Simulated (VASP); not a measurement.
# FeTePb2F6 (Fm-3m) in VASP: settings compared

The runs below take FeTePb2F6 through single point, with PBE, PBEsol.

Program: VASP 6.6.1. These are calculated values, not measurements. Logs are shortened: lines on timing, memory, paths and dates and some standing lists are left out, and cuts for length are marked.

## 1. The cell of the first run

It takes space group Fm-3m (No. 225, cubic). The conventional cell has a = 8.238 Å, b = 8.238 Å, c = 8.238 Å, α = 90.00°, β = 90.00°, γ = 90.00°. Within 2.6 Å of F (site symmetry 4mm) lie 1 Te at 1.97 Å and 1 Fe at 2.15 Å. Pb (site symmetry -43m) has 12 F at 2.91 Å and 4 Te at 3.57 Å and 4 Fe at 3.57 Å within 3.8 Å. Te (site symmetry m-3m) has 6 F at 1.97 Å within 2.6 Å. Within 2.8 Å of Fe (site symmetry m-3m) lie 6 F at 2.15 Å.

## 2. Single point, PBE

File INCAR:

```
SYSTEM = FeTePb2F6
PREC = Accurate
ENCUT = 600
EDIFF = 1E-6
ISMEAR = -1
SIGMA = 0.1
LREAL = .False.
LASPH = .True.
NELM = 120
ALGO = Normal
ISIF = 2
LWAVE = .False.
LCHARG = .False.
GGA = PE
NBANDS = 53
GGA_COMPAT = .False.
```

File KPOINTS:

```
regular mesh
0
Gamma
  4 4 4
  0 0 0
```

File POSCAR:

```
FeTePb2F6
1.0
    0.0000000000      4.1187650000      4.1187650000
    4.1187650000      0.0000000000      4.1187650000
    4.1187650000      4.1187650000      0.0000000000
F Pb Te Fe
6 2 1 1
Direct
    0.7392000000      0.2608000000      0.2608000000
    0.2608000000      0.7392000000      0.2608000000
    0.2608000000      0.7392000000      0.7392000000
    0.7392000000      0.2608000000      0.7392000000
    0.2608000000      0.2608000000      0.7392000000
    0.7392000000      0.7392000000      0.2608000000
    0.2500000000      0.2500000000      0.2500000000
    0.7500000000      0.7500000000      0.7500000000
    0.5000000000      0.5000000000      0.5000000000
    0.0000000000      0.0000000000      0.0000000000
```

Potentials or basis: VASP PAW PBE potentials, release 64 (F, Pb_d, Te, Fe).

Run with:

```console
> cat potpaw_PBE.64/F/POTCAR potpaw_PBE.64/Pb_d/POTCAR potpaw_PBE.64/Te/POTCAR potpaw_PBE.64/Fe/POTCAR > POTCAR
> mpirun -np 1 vasp_std > vasp.out
```

OUTCAR:

```text
SYSTEM = FeTePb2F6
   PREC = Accurate
   ENCUT = 600
   EDIFF = 1E-6
   ISMEAR = -1
   LREAL = .False.
   LASPH = .True.
   NELM = 120
   ISIF = 2
   GGA = PE

 ion  position               nearest neighbor table
   1  0.739  0.261  0.261-   9 1.97  10 2.15   7 2.91   7 2.91   8 2.91   8 2.91
   2  0.261  0.739  0.261-   9 1.97  10 2.15   7 2.91   7 2.91   8 2.91   8 2.91
   3  0.261  0.739  0.739-   9 1.97  10 2.15   8 2.91   7 2.91   7 2.91   8 2.91
   4  0.739  0.261  0.739-   9 1.97  10 2.15   8 2.91   7 2.91   7 2.91   8 2.91
   5  0.261  0.261  0.739-   9 1.97  10 2.15   7 2.91   7 2.91   8 2.91   8 2.91
   6  0.739  0.739  0.261-   9 1.97  10 2.15   8 2.91   7 2.91   7 2.91   8 2.91
   7  0.250  0.250  0.250-   1 2.91   2 2.91   5 2.91   3 2.91   4 2.91   5 2.91   2 2.91   3 2.91
                             6 2.91   1 2.91   4 2.91   6 2.91   9 3.57  10 3.57  10 3.57   9 3.57
   8  0.750  0.750  0.750-   2 2.91   3 2.91   5 2.91   1 2.91   4 2.91   5 2.91   1 2.91   2 2.91
                             6 2.91   3 2.91   4 2.91   6 2.91   9 3.57   9 3.57   9 3.57   9 3.57
   9  0.500  0.500  0.500-   1 1.97   2 1.97   3 1.97   4 1.97   5 1.97   6 1.97   7 3.57   7 3.57
                             7 3.57   7 3.57   8 3.57   8 3.57   8 3.57   8 3.57
  10  0.000  0.000  0.000-   1 2.15   2 2.15   3 2.15   4 2.15   5 2.15   6 2.15   8 3.57   8 3.57
                             8 3.57   7 3.57   8 3.57   7 3.57   7 3.57   7 3.57

  LATTYP: Found a face centered cubic cell.
 ALAT       =     8.2375300000

  Lattice vectors:

 A1 = (   0.0000000000,   4.1187650000,   4.1187650000)
 A2 = (   4.1187650000,   0.0000000000,   4.1187650000)
 A3 = (   4.1187650000,   4.1187650000,   0.0000000000)

Analysis of symmetry for initial positions (statically):
=====================================================================
 Subroutine PRICEL returns:
 Original cell was already a primitive cell.

 Routine SETGRP: Setting up the symmetry group for a
 face centered cubic supercell.

 Subroutine GETGRP returns: Found 48 space group operations
 (whereof 48 operations were pure point group operations)
 out of a pool of 48 trial point group operations.

The static configuration has the point symmetry O_h .

Analysis of symmetry for dynamics (positions and initial velocities):
=====================================================================
 Subroutine PRICEL returns:
 Original cell was already a primitive cell.

 Routine SETGRP: Setting up the symmetry group for a
 face centered cubic supercell.

 Subroutine GETGRP returns: Found 48 space group operations
 (whereof 48 operations were pure point group operations)
 out of a pool of 48 trial point group operations.

The dynamic configuration has the point symmetry O_h .

 Subroutine INISYM returns: Found 48 space group operations
 (whereof 48 operations are pure point group operations),
 and found     1 'primitive' translations

----------------------------------------------------------------------------------------

                                     Primitive cell

  volume of cell :     139.7433

  direct lattice vectors                    reciprocal lattice vectors
     0.000000000  4.118765000  4.118765000    -0.121395613  0.121395613  0.121395613
     4.118765000  0.000000000  4.118765000     0.121395613 -0.121395613  0.121395613
     4.118765000  4.118765000  0.000000000     0.121395613  0.121395613 -0.121395613

  length of vectors
     5.824813323  5.824813323  5.824813323     0.210263369  0.210263369  0.210263369

  position of ions in fractional coordinates (direct lattice)
     0.739200000  0.260800000  0.260800000
     0.260800000  0.739200000  0.260800000
     0.260800000  0.739200000  0.739200000
     0.739200000  0.260800000  0.739200000
     0.260800000  0.260800000  0.739200000
     0.739200000  0.739200000  0.260800000
     0.250000000  0.250000000  0.250000000
     0.750000000  0.750000000  0.750000000
     0.500000000  0.500000000  0.500000000
     0.000000000  0.000000000  0.000000000

  ion indices of the primitive-cell ions
   primitive index   ion index
                 1           1
                 2           2
                 3           3
                 4           4
                 5           5
                 6           6
                 7           7
                 8           8
                 9           9
                10          10

----------------------------------------------------------------------------------------

 KPOINTS: regular mesh

Automatic generation of k-mesh.
 Grid dimensions read from file:
 generate k-points for:    4    4    4

 Generating k-lattice:

  Cartesian coordinates                     Fractional coordinates (reciprocal lattice)
    -0.030348903  0.030348903  0.030348903     0.250000000  0.000000000  0.000000000
     0.030348903 -0.030348903  0.030348903     0.000000000  0.250000000  0.000000000
     0.030348903  0.030348903 -0.030348903     0.000000000  0.000000000  0.250000000

  Length of vectors
     0.052565842  0.052565842  0.052565842

  Shift w.r.t. Gamma in fractional coordinates (k-lattice)
     0.000000000  0.000000000  0.000000000

 Subroutine IBZKPT returns following result:
 ===========================================

 Found      8 irreducible k-points:

 Following reciprocal coordinates:
            Coordinates               Weight
  0.000000  0.000000  0.000000      1.000000
  0.250000  0.000000  0.000000      8.000000
  0.500000  0.000000  0.000000      4.000000
  0.250000  0.250000  0.000000      6.000000
  0.500000  0.250000  0.000000     24.000000
 -0.250000  0.250000  0.000000     12.000000
  0.500000  0.500000  0.000000      3.000000
 -0.250000  0.500000  0.250000      6.000000
   k-points           NKPTS =      8   k-points in BZ     NKDIM =      8   number of bands    NBANDS=     53
   number of dos      NEDOS =    301   number of ions     NIONS =     10
   total plane-waves  NPLWV = 110592
   dimension x,y,z NGX =    48 NGY =   48 NGZ =   48
   dimension x,y,z NGXF=    96 NGYF=   96 NGZF=   96
   ions per type =               6   2   1   1
   NGX,Y,Z   is equivalent  to a cutoff of  13.70, 13.70, 13.70 a.u.
   NGXF,Y,Z  is equivalent  to a cutoff of  27.40, 27.40, 27.40 a.u.
 SYSTEM =  FeTePb2F6
   PREC   = accura    normal or accurate (medium, high low for compatibility)
   ISTART =      0    job   : 0-new  1-cont  2-samecut
   ICHARG =      2    charge: 1-file 2-atom 10-const
   ISPIN  =      1    spin polarized calculation?
   LNONCOLLINEAR =      F non collinear calculations
   LSORBIT =      F    spin-orbit coupling
   LASPH  =      T    aspherical Exc in radial PAW
   ENCUT  =  600.0 eV  44.10 Ry    6.64 a.u.  11.63 11.63 11.63*2*pi/ulx,y,z
   NELM   =    120;   NELMIN=  2; NELMDL= -5     # of ELM steps
   EDIFF  = 0.1E-05   stopping-criterion for ELM
   LREAL  =      F    real-space projection
   EDIFFG = 0.1E-04   stopping-criterion for IOM
   NSW    =      0    number of steps for IOM
   IBRION =     -1    ionic relax: 0-MD 1-quasi-New 2-CG
   NFREE  =      0    steps in history (QN), initial steepest desc. (CG)
   ISIF   =      2    stress and relaxation
   ISYM   =      2    0-nonsym 1-usesym 2-fastsym
   POTIM  = 0.5000    time-step for ionic-motion
   TEBEG  =    0.0;   TEEND  =   0.0 temperature during run
   PSTRESS=    0.0 pullay stress
   NELECT =      84.0000    total number of electrons
   NUPDOWN=      -1.0000    fix difference up-down
   EMIN   =  10.00;   EMAX   =-10.00  energy-range for DOS
   EFERMI =   0.00;   METHOD = LEGACY
   ISMEAR =    -1;   SIGMA  =   0.10  broadening in eV -4-tet -1-fermi 0-gaus
   EFERMI_NEDOS =   21; number of points for ismear=-14 and -15
   IALGO  =     38    algorithm
   IMIX   =      4    mixing-type and parameters
     AMIX     =   0.40;   BMIX     =  1.00
     AMIX_MAG =   1.60;   BMIX_MAG =  1.00
  volume/ion in A,a.u.               =      13.97        94.30
  Fermi-wavevector in a.u.,A,eV,Ry     =   1.381627  2.610897 25.972081  1.908894
  Thomas-Fermi vector in A             =   2.506394
   LORBIT       =      0    0 simple, 1 ext, 2 COOP (PROOUT), +10 PAW based schemes
   GGA     = PE    functional components
   LHFCALC =     F    Hartree Fock is set to
   AEXX    =    0.0000 exact exchange contribution
   IVDW    =     0    specifies the selected vdW correction
   LEPSILON=     F    determine dielectric tensor
   LRPA    =     F    only Hartree local field effects (RPA)
 non-spin polarized calculation
  energy-cutoff  :      600.00
  volume of cell :      139.74
 maximum number of plane-waves:      4720
 NGX is ok and might be reduce to    48

 number of electron      83.9999998 magnetization

 Free energy of the ion-electron system (eV)
  ---------------------------------------------------
  ext. energy  EPLUGINS =         0.00000000
  ---------------------------------------------------
  free energy    TOTEN  =       -36.21866960 eV

  energy without entropy =      -35.94943209  energy(sigma->0) =      -36.08405085

 E-fermi :   8.1416     XC(G=0): -10.8665

 val. band max:        8.0748877269   @ k =   0.5000   0.0000   0.0000
 cond. band min:       8.1682450461   @ k =   0.2500   0.0000   0.0000
 fundamental gap:      0.0933573192
 Fermi energy:         8.1415829921

 k-point     1 :       0.0000    0.0000    0.0000
  band No.  band energies     occupation
      1     -19.5635      2.00000
      2     -18.7062      2.00000
      3     -18.7062      2.00000
      4     -18.7062      2.00000
      5     -18.3023      2.00000
      6     -18.3023      2.00000
[... 45 lines left out ...]
     52      13.3581      0.00000
     53      14.1366      0.00000

 k-point     2 :       0.2500    0.0000    0.0000
  band No.  band energies     occupation
      1     -19.5119      2.00000
      2     -18.7654      2.00000
      3     -18.6918      2.00000
      4     -18.6918      2.00000
      5     -18.3166      2.00000
      6     -18.3166      2.00000
[... 45 lines left out ...]
     52      13.7732      0.00000
     53      15.3345      0.00000

 k-point     3 :       0.5000    0.0000    0.0000
  band No.  band energies     occupation
      1     -19.4506      2.00000
      2     -18.8341      2.00000
      3     -18.6763      2.00000
      4     -18.6763      2.00000
      5     -18.3320      2.00000
      6     -18.3320      2.00000
[... 45 lines left out ...]
     52      13.7060      0.00000
     53      15.4584      0.00000

 k-point     4 :       0.2500    0.2500    0.0000
  band No.  band energies     occupation
      1     -19.4984      2.00000
      2     -18.7313      2.00000
      3     -18.7073      2.00000
      4     -18.7073      2.00000
      5     -18.3550      2.00000
      6     -18.2975      2.00000
[... 45 lines left out ...]
     52      13.6845      0.00000
     53      14.6883      0.00000

 k-point     5 :       0.5000    0.2500    0.0000
  band No.  band energies     occupation
      1     -19.4423      2.00000
      2     -18.7816      2.00000
      3     -18.6974      2.00000
      4     -18.6931      2.00000
      5     -18.3782      2.00000
      6     -18.3115      2.00000
[... 45 lines left out ...]
     52      13.3685      0.00000
     53      15.6898      0.00000

 k-point     6 :      -0.2500    0.2500    0.0000
  band No.  band energies     occupation
      1     -19.4579      2.00000
      2     -18.7869      2.00000
      3     -18.7118      2.00000
      4     -18.6763      2.00000
      5     -18.3367      2.00000
      6     -18.3320      2.00000
[... 45 lines left out ...]
     52      13.5580      0.00000
     53      15.3320      0.00000

 k-point     7 :       0.5000    0.5000    0.0000
  band No.  band energies     occupation
      1     -19.4329      2.00000
      2     -18.7244      2.00000
      3     -18.7083      2.00000
      4     -18.7083      2.00000
      5     -18.4404      2.00000
      6     -18.2927      2.00000
[... 45 lines left out ...]
     52      12.8556      0.00000
     53      15.3943      0.00000

 k-point     8 :      -0.2500    0.5000    0.2500
  band No.  band energies     occupation
      1     -19.4266      2.00000
      2     -18.7424      2.00000
      3     -18.7163      2.00000
      4     -18.7163      2.00000
      5     -18.3880      2.00000
      6     -18.3171      2.00000
[... 45 lines left out ...]
     52      13.1416      0.00000
     53      16.0642      0.00000

------------------------ aborting loop because EDIFF is reached ----------------------------------------

  FORCE on cell =-STRESS in cart. coord.  units (eV):
  Direction    XX          YY          ZZ          XY          YZ          ZX
  --------------------------------------------------------------------------------------
  -------------------------------------------------------------------------------------
  Total       24.6142462     24.6142462     24.6142462     -0.0000000     -0.0000000      0.0000000
  in kB      282.2058978    282.2058978    282.2058978     -0.0000000     -0.0000000      0.0000000
  external PRESSURE =     282.2058978 kB  Pullay stress =       0.0000000 kB

 VOLUME and BASIS-vectors are now :
 -----------------------------------------------------------------------------
  energy-cutoff  :      600.00
  volume of cell :      139.74
      direct lattice vectors                 reciprocal lattice vectors
     0.000000000  4.118765000  4.118765000    -0.121395613  0.121395613  0.121395613
     4.118765000  0.000000000  4.118765000     0.121395613 -0.121395613  0.121395613
     4.118765000  4.118765000  0.000000000     0.121395613  0.121395613 -0.121395613

 POSITION                                       TOTAL-FORCE (eV/Angst)
 -----------------------------------------------------------------------------------
      2.14835      4.11876      4.11876        -3.526036     -0.000000      0.000000
      4.11876      2.14835      4.11876         0.000000     -3.526036      0.000000
      6.08918      4.11876      4.11876         3.526036     -0.000000      0.000000
      4.11876      6.08918      4.11876         0.000000      3.526036      0.000000
      4.11876      4.11876      2.14835         0.000000     -0.000000     -3.526036
      4.11876      4.11876      6.08918         0.000000     -0.000000      3.526036
      2.05938      2.05938      2.05938         0.000000     -0.000000      0.000000
      6.17815      6.17815      6.17815         0.000000     -0.000000      0.000000
      4.11876      4.11876      4.11876         0.000000     -0.000000      0.000000
      0.00000      0.00000      0.00000         0.000000     -0.000000      0.000000
 -----------------------------------------------------------------------------------
    total drift:                               -0.000000     -0.000000     -0.000000

  FREE ENERGIE OF THE ION-ELECTRON SYSTEM (eV)
  ---------------------------------------------------
  free  energy   TOTEN  =       -36.2186695977 eV

  energy  without entropy=      -35.9494320930  energy(sigma->0) =      -36.08405085
```

Run time: 2.6 min. Hardware: 1 thread of Intel Xeon 8481C, shared host; peak memory 0.37 GiB.

What came out:

```
Free energy            : -36.2187 eV
Pressure               : 28.2 GPa
Largest force          : 3.526 eV/Å
Band gap on the k mesh : zero (bands 42 and 43 overlap by 0.68 eV)
```

Forces on the atoms (eV/Å):
```
F   -3.526  0.000  0.000
F    0.000 -3.526  0.000
F    3.526  0.000  0.000
F    0.000  3.526  0.000
F    0.000  0.000 -3.526
F    0.000  0.000  3.526
Pb   0.000  0.000  0.000
Pb   0.000  0.000  0.000
Te   0.000  0.000  0.000
Fe   0.000  0.000  0.000
```

Caveat: the cell stands under pressure; spin-orbit coupling is left out, which moves the levels of the heavy elements; the run has no spin polarisation; semilocal functionals often make such compounds metallic where correlation or magnetic order opens a gap, which also shifts bond lengths; forces of over 1 eV/Å act on the atoms, so gaps and moduli don't describe the material at rest.

## 3. Single point, PBEsol

Edit INCAR of step 2 so:

```diff
@@ -12,4 +12,6 @@
 LWAVE = .False.
-LCHARG = .False.
-GGA = PE
+LCHARG = .True.
+GGA = PS
+LELF = .True.
+LVHAR = .True.
 NBANDS = 53
```

File KPOINTS:

```
Automatic mesh
0
Gamma
  4 4 4
  0 0 0
```

POSCAR is that of step 2.

Potentials or basis: VASP PAW PBE potentials, release 64 (F, Pb_d, Te, Fe).

Run with:

```console
> cat potpaw_PBE.64/F/POTCAR potpaw_PBE.64/Pb_d/POTCAR potpaw_PBE.64/Te/POTCAR potpaw_PBE.64/Fe/POTCAR > POTCAR
> mpirun -np 1 vasp_std > vasp.out
```

Run time: 2.6 min. Hardware: 1 thread of Intel Xeon 8481C, shared host; peak memory 0.36 GiB.

The run converged. Its results:

| Quantity | Value |
| --- | --- |
| Free energy | -39.5984 eV |
| Pressure | 22.8 GPa |
| Largest force | 3.415 eV/Å |
| Band gap on the k mesh | zero (bands 42 and 43 overlap by 0.64 eV) |

Forces in eV/Å, atoms in the order of the input:
```
F   -3.415  0.000  0.000
F    0.000 -3.415  0.000
F    3.415  0.000  0.000
F    0.000  3.415  0.000
F    0.000  0.000 -3.415
F    0.000  0.000  3.415
Pb   0.000  0.000  0.000
Pb   0.000  0.000  0.000
Te   0.000  0.000  0.000
Fe   0.000  0.000  0.000
```

Levels at points of the mesh, in eV from the Fermi level:
```tsv
k point	band 39	band 40	band 41	band 42	band 43	band 44	band 45	band 46
(0.00, 0.00, 0.00)	-0.46	-0.46	0.32	0.32	1.31	1.31	1.31	1.60
(0.50, 0.00, 0.00)	-0.45	-0.45	-0.17	-0.17	-0.01	0.31	1.14	1.14
(0.50, 0.50, 0.00)	-0.41	-0.41	-0.41	-0.32	-0.32	0.33	0.77	1.63
```

Caveat: the cell stands under pressure; the PAW data sets were made with another functional, which shifts forces and pressure a little; spin-orbit coupling is left out, which moves the levels of the heavy elements; the run has no spin polarisation; semilocal functionals often make such compounds metallic where correlation or magnetic order opens a gap, which also shifts bond lengths.

[end of part 1 of 2]

The gap in the log of VASP goes by the Fermi energy; the results here count the filled bands.